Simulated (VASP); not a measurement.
# Si4N5 (a cell with a defect) in VASP: a series of runs

The runs below take Si4N5 (a cell with a defect) through single point, with LDA.

Program: VASP 6.6.1. These are calculated values, not measurements. Logs are shortened: lines on timing, memory, paths and dates and some standing lists are left out, and cuts for length are marked.

### Step 1. The cell of the first run

The cell holds a defect, 27 atoms: a = 7.664 Å, b = 7.664 Å, c = 5.853 Å, α = 90.00°, β = 90.00°, γ = 120.00°.

### Step 2. Single point, LDA

File INCAR:

```
  PREC = Accurate
  ENCUT = 520
  EDIFF = 1E-6
  ISMEAR = -1
  SIGMA = 0.01
  LREAL = False
  LASPH = True
  NELM = 120
  ALGO = Normal
  ISIF = 2
  LWAVE = False
  LCHARG = True
  GGA = CA
  LELF = True
  LVHAR = True
  NBANDS = 80
  NELECT = 120.0
  GGA_COMPAT = False
```

File KPOINTS:

```
Automatic mesh
0
Gamma
  1 1 1
  0.25 0.25 0.25
```

File POSCAR:

```
Si4N5
1.0
    7.6639217100      0.0000000000      0.0000000000
   -3.8319608600      6.6371509000      0.0000000000
    0.0000000000      0.0000000000      5.8525451500
Si N
12 15
Direct
    0.2480452400      0.8459448100      0.3746362400
    0.4218327800      0.2288937500      0.0951838300
    0.8252160800      0.5913591200      0.1223448900
    0.1082303100      0.4688379900      0.3732146800
    0.5933501600      0.7625470000      0.3723925200
    0.7717102300      0.1604748200      0.1244639900
    0.2245430900      0.8238146500      0.8746898300
    0.4242373700      0.2306728500      0.6584514900
    0.8254658100      0.5905141200      0.6274688800
    0.1733165600      0.4139285400      0.8738312000
    0.5933073900      0.7617437700      0.8728421900
    0.7721709400      0.1604891900      0.6242994100
    0.3370845600      0.6796994800      0.3717235000
    0.6694848000      0.3274609900      0.1300554400
    0.9813958100      0.6405101400      0.3754435600
    0.2881759500      0.9770186400      0.1244913600
    0.6652361300      0.6884983300      0.1259649600
    0.0309338800      0.3323487900      0.1246632800
    0.6997800300      0.0226579000      0.3741387400
    0.3338967500      0.6733750300      0.8707520800
    0.6716428100      0.3275778900      0.6242385200
    0.9667652600      0.6630639400      0.8751235500
    0.2889049600      0.9787008000      0.6250265800
    0.6622825600      0.6849401900      0.6192026100
    0.3360448900      0.3127704400      0.8771176900
    0.0324849700      0.3307426900      0.6214233600
    0.7030809000      0.0231405300      0.8738315300
```

Potentials or basis: VASP PAW LDA potentials, release 64 (Si, N).

Launch:

```sh
$ cat potpaw_LDA.64/Si/POTCAR potpaw_LDA.64/N/POTCAR > POTCAR
$ mpirun -np 1 vasp_std > vasp.out
```

OUTCAR:

```text
PREC = Accurate
   ENCUT = 520
   EDIFF = 1E-6
   ISMEAR = -1
   LREAL = False
   LASPH = True
   NELM = 120
   ISIF = 2
   GGA = CA
   NELECT = 120.0

 ion  position               nearest neighbor table
   1  0.248  0.846  0.375-  16 1.71  13 1.72  23 1.72  15 1.85   4 2.53   7 2.93   7 2.93   5 3.02
                             2 3.03   8 3.05
   2  0.422  0.229  0.095-  14 1.67  16 1.68  25 1.70   8 2.56   3 2.95   7 2.98   6 2.98   1 3.03

   3  0.825  0.591  0.122-  17 1.72  22 1.73  14 1.76  15 1.82   9 2.90   2 2.95   9 2.96   7 3.03
                            11 3.05   5 3.06   6 3.12   4 3.13
   4  0.108  0.469  0.373-  13 1.69  18 1.72  26 1.72  15 1.99   1 2.53   6 2.87  12 2.88  10 3.03
                            10 3.04   3 3.13   9 3.13
   5  0.593  0.763  0.372-  19 1.74  13 1.74  17 1.74  24 1.74  11 2.92  11 2.93   1 3.02   6 3.02
                            12 3.03   3 3.06   9 3.08
   6  0.772  0.160  0.124-  19 1.72  27 1.73  18 1.75  14 1.80   4 2.87  12 2.93  12 2.93   2 2.98
                             5 3.02  11 3.03  10 3.07   3 3.12
   7  0.225  0.824  0.875-  22 1.73  20 1.73  16 1.78  23 1.79   1 2.93   1 2.93  10 2.96   8 2.98
                             2 2.98   9 3.03   3 3.03  11 3.09
   8  0.424  0.231  0.658-  21 1.67  23 1.69  25 1.71   2 2.56   9 2.93  12 2.98   7 2.98   1 3.05

   9  0.825  0.591  0.627-  22 1.73  24 1.73  21 1.75  15 1.81   3 2.90   8 2.93   3 2.96   7 3.03
                            11 3.05   5 3.08  12 3.11   4 3.13
  10  0.173  0.414  0.874-  20 1.74  18 1.75  26 1.75  25 1.77   7 2.96  11 2.98   4 3.03   4 3.04
                            12 3.06   6 3.07
  11  0.593  0.762  0.873-  27 1.74  20 1.75  17 1.77  24 1.77   5 2.92   5 2.93  10 2.98  12 3.02
                             6 3.03   9 3.05   3 3.05   7 3.09
  12  0.772  0.160  0.624-  27 1.72  19 1.73  26 1.75  21 1.79   4 2.88   6 2.93   6 2.93   8 2.98
                            11 3.02   5 3.03  10 3.06   9 3.11
  13  0.337  0.680  0.372-   4 1.69   1 1.72   5 1.74
  14  0.669  0.327  0.130-   2 1.67   3 1.76   6 1.80
  15  0.981  0.641  0.375-   9 1.81   3 1.82   1 1.85   4 1.99
  16  0.288  0.977  0.124-   2 1.68   1 1.71   7 1.78
  17  0.665  0.688  0.126-   3 1.72   5 1.74  11 1.77
  18  0.031  0.332  0.125-   4 1.72  10 1.75   6 1.75
  19  0.700  0.023  0.374-   6 1.72  12 1.73   5 1.74
  20  0.334  0.673  0.871-   7 1.73  10 1.74  11 1.75
  21  0.672  0.328  0.624-   8 1.67   9 1.75  12 1.79
  22  0.967  0.663  0.875-   3 1.73   9 1.73   7 1.73
  23  0.289  0.979  0.625-   8 1.69   1 1.72   7 1.79
  24  0.662  0.685  0.619-   9 1.73   5 1.74  11 1.77
  25  0.336  0.313  0.877-   2 1.70   8 1.71  10 1.77
  26  0.032  0.331  0.621-   4 1.72  10 1.75  12 1.75
  27  0.703  0.023  0.874-  12 1.72   6 1.73  11 1.74

  LATTYP: Found a hexagonal cell.
 ALAT       =     7.6639217100
 C/A-ratio  =     0.7636488695

  Lattice vectors:

 A1 = (   7.6639217100,   0.0000000000,   0.0000000000)
 A2 = (  -3.8319608600,   6.6371509000,   0.0000000000)
 A3 = (   0.0000000000,   0.0000000000,   5.8525451500)

Analysis of symmetry for initial positions (statically):
=====================================================================
 Subroutine PRICEL returns:
 Original cell was already a primitive cell.

 Routine SETGRP: Setting up the symmetry group for a
 hexagonal supercell.

 Subroutine GETGRP returns: Found  1 space group operations
 (whereof  1 operations were pure point group operations)
 out of a pool of 24 trial point group operations.

The static configuration has the point symmetry C_1 .

Analysis of symmetry for dynamics (positions and initial velocities):
=====================================================================
 Subroutine PRICEL returns:
 Original cell was already a primitive cell.

 Routine SETGRP: Setting up the symmetry group for a
 hexagonal supercell.

 Subroutine GETGRP returns: Found  1 space group operations
 (whereof  1 operations were pure point group operations)
 out of a pool of 24 trial point group operations.

The dynamic configuration has the point symmetry C_1 .

 Subroutine INISYM returns: Found  1 space group operations
 (whereof  1 operations are pure point group operations),
 and found     1 'primitive' translations

----------------------------------------------------------------------------------------

                                     Primitive cell

  volume of cell :     297.6991

  direct lattice vectors                    reciprocal lattice vectors
     7.663921710  0.000000000  0.000000000     0.130481500  0.075333529  0.000000000
[... 68 lines left out ...]

Automatic generation of k-mesh.
 Grid dimensions read from file:
 generate k-points for:    1    1    1

 Generating k-lattice:

  Cartesian coordinates                     Fractional coordinates (reciprocal lattice)
     0.130481500  0.075333529  0.000000000     1.000000000 -0.000000000  0.000000000
     0.000000000  0.150667058  0.000000000     0.000000000  1.000000000  0.000000000
     0.000000000  0.000000000  0.170865833     0.000000000  0.000000000  1.000000000

  Length of vectors
     0.150667058  0.150667058  0.170865833

  Shift w.r.t. Gamma in fractional coordinates (k-lattice)
     0.250000000  0.250000000  0.250000000

 Subroutine IBZKPT returns following result:
 ===========================================

 Found      6 irreducible k-points:

 Following reciprocal coordinates:
            Coordinates               Weight
  0.250000  0.250000  0.250000      2.000000
 -0.250000  0.500000  0.250000      2.000000
  0.500000  0.250000  0.250000      2.000000
 -0.250000 -0.250000  0.250000      2.000000
  0.250000  0.500000  0.250000      2.000000
  0.500000 -0.250000  0.250000      2.000000
   k-points           NKPTS =      6   k-points in BZ     NKDIM =      6   number of bands    NBANDS=     80
   number of dos      NEDOS =    301   number of ions     NIONS =     27
   total plane-waves  NPLWV = 172800
   dimension x,y,z NGX =    60 NGY =   60 NGZ =   48
   dimension x,y,z NGXF=   120 NGYF=  120 NGZF=   96
   ions per type =              12  15
   NGX,Y,Z   is equivalent  to a cutoff of  13.02, 13.02, 13.63 a.u.
   NGXF,Y,Z  is equivalent  to a cutoff of  26.03, 26.03, 27.27 a.u.
 SYSTEM =  unknown system
   PREC   = accura    normal or accurate (medium, high low for compatibility)
   ISTART =      0    job   : 0-new  1-cont  2-samecut
   ICHARG =      2    charge: 1-file 2-atom 10-const
   ISPIN  =      1    spin polarized calculation?
   LNONCOLLINEAR =      F non collinear calculations
   LSORBIT =      F    spin-orbit coupling
   LASPH  =      T    aspherical Exc in radial PAW
   ENCUT  =  520.0 eV  38.22 Ry    6.18 a.u.  14.25 14.25 10.88*2*pi/ulx,y,z
   NELM   =    120;   NELMIN=  2; NELMDL= -5     # of ELM steps
   EDIFF  = 0.1E-05   stopping-criterion for ELM
   LREAL  =      F    real-space projection
   EDIFFG = 0.1E-04   stopping-criterion for IOM
   NSW    =      0    number of steps for IOM
   IBRION =     -1    ionic relax: 0-MD 1-quasi-New 2-CG
   NFREE  =      0    steps in history (QN), initial steepest desc. (CG)
   ISIF   =      2    stress and relaxation
   ISYM   =      2    0-nonsym 1-usesym 2-fastsym
   POTIM  = 0.5000    time-step for ionic-motion
   TEBEG  =    0.0;   TEEND  =   0.0 temperature during run
   PSTRESS=    0.0 pullay stress
   NELECT =     120.0000    total number of electrons
   NUPDOWN=      -1.0000    fix difference up-down
   EMIN   =  10.00;   EMAX   =-10.00  energy-range for DOS
   EFERMI =   0.00;   METHOD = LEGACY
   ISMEAR =    -1;   SIGMA  =   0.01  broadening in eV -4-tet -1-fermi 0-gaus
   EFERMI_NEDOS =   21; number of points for ismear=-14 and -15
   IALGO  =     38    algorithm
   IMIX   =      4    mixing-type and parameters
     AMIX     =   0.40;   BMIX     =  1.00
     AMIX_MAG =   1.60;   BMIX_MAG =  1.00
  volume/ion in A,a.u.               =      11.03        74.41
  Fermi-wavevector in a.u.,A,eV,Ry     =   1.209324  2.285291 19.898044  1.462465
  Thomas-Fermi vector in A             =   2.344905
   LORBIT       =      0    0 simple, 1 ext, 2 COOP (PROOUT), +10 PAW based schemes
   GGA     = CA    functional components
   LHFCALC =     F    Hartree Fock is set to
   AEXX    =    0.0000 exact exchange contribution
   IVDW    =     0    specifies the selected vdW correction
   LEPSILON=     F    determine dielectric tensor
   LRPA    =     F    only Hartree local field effects (RPA)
 non-spin polarized calculation
  energy-cutoff  :      520.00
  volume of cell :      297.70
 maximum number of plane-waves:      8005
 NGX is ok and might be reduce to    60

 number of electron     120.0000002 magnetization

 Free energy of the ion-electron system (eV)
  ---------------------------------------------------
  ext. energy  EPLUGINS =         0.00000000
  ---------------------------------------------------
  free energy    TOTEN  =      -259.00034491 eV

  energy without entropy =     -259.00034491  energy(sigma->0) =     -259.00034491

 E-fermi :   5.7367     XC(G=0): -10.7485

 val. band max:        5.4991775578   @ k =   0.5000   0.2500   0.2500
 cond. band min:       6.4827779477   @ k =  -0.2500   0.5000   0.2500
 fundamental gap:      0.9836003900
 Fermi energy:         5.7367493923

 k-point     1 :       0.2500    0.2500    0.2500
  band No.  band energies     occupation
      1     -11.3821      2.00000
      2     -11.1390      2.00000
      3     -10.4877      2.00000
      4     -10.1103      2.00000
      5      -9.9200      2.00000
      6      -9.6284      2.00000
[... 439 lines left out ...]
     71      12.0360      0.00000
     72      12.1129      0.00000
 [bands above 72 left out]

------------------------ aborting loop because EDIFF is reached ----------------------------------------

  FORCE on cell =-STRESS in cart. coord.  units (eV):
  Direction    XX          YY          ZZ          XY          YZ          ZX
  --------------------------------------------------------------------------------------
  -------------------------------------------------------------------------------------
  Total      -48.9917839    -35.9058839    -38.6431821      3.5492585     -0.3816412      0.0968804
  in kB     -263.6673238   -193.2407348   -207.9725130     19.1016415     -2.0539428      0.5213976
  external PRESSURE =    -221.6268572 kB  Pullay stress =       0.0000000 kB

 VOLUME and BASIS-vectors are now :
 -----------------------------------------------------------------------------
  energy-cutoff  :      520.00
  volume of cell :      297.70
      direct lattice vectors                 reciprocal lattice vectors
     7.663921710  0.000000000  0.000000000     0.130481500  0.075333529  0.000000000
    -3.831960860  6.637150900  0.000000000     0.000000000  0.150667058  0.000000000
     0.000000000  0.000000000  5.852545150     0.000000000  0.000000000  0.170865833

 POSITION                                       TOTAL-FORCE (eV/Angst)
 -----------------------------------------------------------------------------------
     -1.34063      5.61466      2.19258        -0.060996     -0.198679      0.115312
      2.35578      1.51920      0.55707         0.091603      0.052826     -0.231668
      4.05833      3.92494      0.71603         0.074253     -0.111675     -0.022460
     -0.96710      3.11175      2.18426        -0.039263      0.057041      0.086369
      1.62534      5.06114      2.17944        -0.052111     -0.070980      0.086151
      5.29939      1.06510      0.72843        -0.008359      0.093234     -0.026331
[... 19 lines left out ...]
     -1.01843      2.19519      3.63691        -0.266058      0.038822      0.039491
      5.29968      0.15359      5.11414        -0.058282      0.117427      0.068026
 -----------------------------------------------------------------------------------
    total drift:                               -0.000429     -0.000232      0.000077

  FREE ENERGIE OF THE ION-ELECTRON SYSTEM (eV)
  ---------------------------------------------------
  free  energy   TOTEN  =      -259.0003449134 eV

  energy  without entropy=     -259.0003449134  energy(sigma->0) =     -259.00034491
```

Wall time 5.7 min (1 thread of Intel Xeon 8481C, shared host); peak memory 0.36 GiB.

What came out:

* Free energy: -259.0003 eV
* Largest force: 0.272 eV/Å

Forces in eV/Å, atoms in the order of the input:
```
Si  -0.061 -0.199  0.115
Si   0.092  0.053 -0.232
Si   0.074 -0.112 -0.022
Si  -0.039  0.057  0.086
Si  -0.052 -0.071  0.086
Si  -0.008  0.093 -0.026
Si  -0.084 -0.139 -0.085
Si   0.002 -0.037  0.202
Si  -0.010  0.028  0.049
Si   0.081  0.025 -0.076
Si  -0.034 -0.119 -0.054
Si   0.130  0.093 -0.072
N   -0.112  0.073  0.024
N    0.063  0.005 -0.053
N    0.241  0.012 -0.077
N    0.116 -0.012 -0.060
N   -0.102  0.004  0.037
N   -0.216 -0.001 -0.007
N   -0.057  0.089  0.022
N   -0.048 -0.005  0.112
N   -0.039 -0.026 -0.041
N    0.084  0.059 -0.043
N    0.147 -0.079  0.032
N    0.008  0.079  0.067
N    0.149 -0.028 -0.091
N   -0.266  0.039  0.039
N   -0.058  0.117  0.068
```

Caveat: the cell carries a net charge on a neutralising background, which shifts energy and pressure; the cell is charged against a uniform background, so pressure and absolute levels hang on convention.

### Step 3. Single point, LDA

File INCAR:

```
PREC = Accurate
ENCUT = 520
EDIFF = 1E-6
ISMEAR = -1
SIGMA = 0.01
LREAL = False
LASPH = True
NELM = 120
ALGO = Normal
ISIF = 2
LWAVE = False
LCHARG = False
GGA = CA
NELECT = 120.0
NBANDS = 80
GGA_COMPAT = False
```

KPOINTS is that of step 2.

File POSCAR:

```
Si4N5
1.0
    7.6639217100      0.0000000000      0.0000000000
   -3.8319608600      6.6371509000      0.0000000000
    0.0000000000      0.0000000000      5.8525451500
Si N
12 15
Direct
    0.2293644600      0.8124982800      0.4074782400
    0.4673110200      0.3673088900      0.1246391100
    0.8443267300      0.6036004900      0.1254859800
    0.1604532100      0.3960129300      0.3719667400
    0.5917213000      0.7730537000      0.3748161300
    0.7618381400      0.1759479900      0.1239407000
    0.2291192300      0.8134386400      0.8422060700
    0.4125106500      0.2472656700      0.6244117800
    0.8225277500      0.6052510800      0.6256983000
    0.1603693000      0.3961173900      0.8725182900
    0.5910043200      0.7724651300      0.8697466000
    0.7605121700      0.1751831700      0.6242516300
    0.3284555500      0.6651347400      0.3653014500
    0.6777418900      0.3480822100      0.1276844300
    0.9767691400      0.6926133300      0.3772108200
    0.3296362200      1.3062647900      0.3727319200
    0.6402269500      0.6644200400      0.1229813800
    0.0226893800      0.3328064800      0.1221732100
    0.6877012800      0.0300194800      0.3705000900
    0.3279694900      0.6646638200      0.8733470900
    0.6718171700      0.3460775300      0.6282957500
    0.9769595000      0.6966956000      0.8754012900
    0.3137018800      0.9840737700      0.6244390700
    0.6632331300      0.7031268300      0.6224860900
    0.3296717600      0.3067766100      0.8756583900
    0.0234394900      0.3296932200      0.6221073300
    0.6877422400      0.0296506200      0.8769941400
```

Potentials or basis: VASP PAW LDA potentials, release 64 (Si, N).

Launch:

```sh
$ cat potpaw_LDA.64/Si/POTCAR potpaw_LDA.64/N/POTCAR > POTCAR
$ mpirun -np 1 vasp_std > vasp.out
```

Run time: 5.1 min. Hardware: 1 thread of Intel Xeon 8481C, shared host; peak memory 0.36 GiB.

The run converged. Its results:

* Free energy: -259.0037 eV
* Largest force: 0.256 eV/Å

Forces on the atoms (eV/Å):
```
Si  -0.101 -0.073  0.124
Si   0.097 -0.002 -0.090
Si   0.061 -0.042  0.058
Si  -0.101  0.099  0.018
Si  -0.042 -0.124  0.071
Si   0.058  0.105 -0.024
Si  -0.098 -0.055 -0.135
Si   0.046  0.000  0.052
Si  -0.022  0.034  0.009
Si  -0.065  0.061 -0.023
Si   0.015 -0.089 -0.004
Si   0.096  0.143 -0.052
N    0.051 -0.071  0.129
N   -0.056  0.164 -0.096
N    0.039 -0.008 -0.134
N    0.039  0.198 -0.004
N   -0.055 -0.044  0.013
N   -0.044 -0.077  0.042
N    0.002  0.113  0.013
N    0.011 -0.077  0.046
N   -0.013 -0.070 -0.099
N    0.109 -0.136 -0.040
N    0.002 -0.255 -0.020
N   -0.046 -0.010  0.028
N    0.112  0.159  0.009
N   -0.083 -0.053  0.063
N   -0.011  0.109  0.044
```

Levels at points of the mesh, in eV from the Fermi level:
| k point | band 57 | band 58 | band 59 | band 60 | band 61 | band 62 | band 63 | band 64 |
| --- | --- | --- | --- | --- | --- | --- | --- | --- |
| (0.25, 0.25, 0.25) | -0.89 | -0.71 | -0.57 | -0.32 | 0.71 | 3.23 | 4.20 | 4.91 |

Caveat: the cell carries a net charge on a neutralising background, which shifts energy and pressure; the cell is charged against a uniform background, so pressure and absolute levels hang on convention.
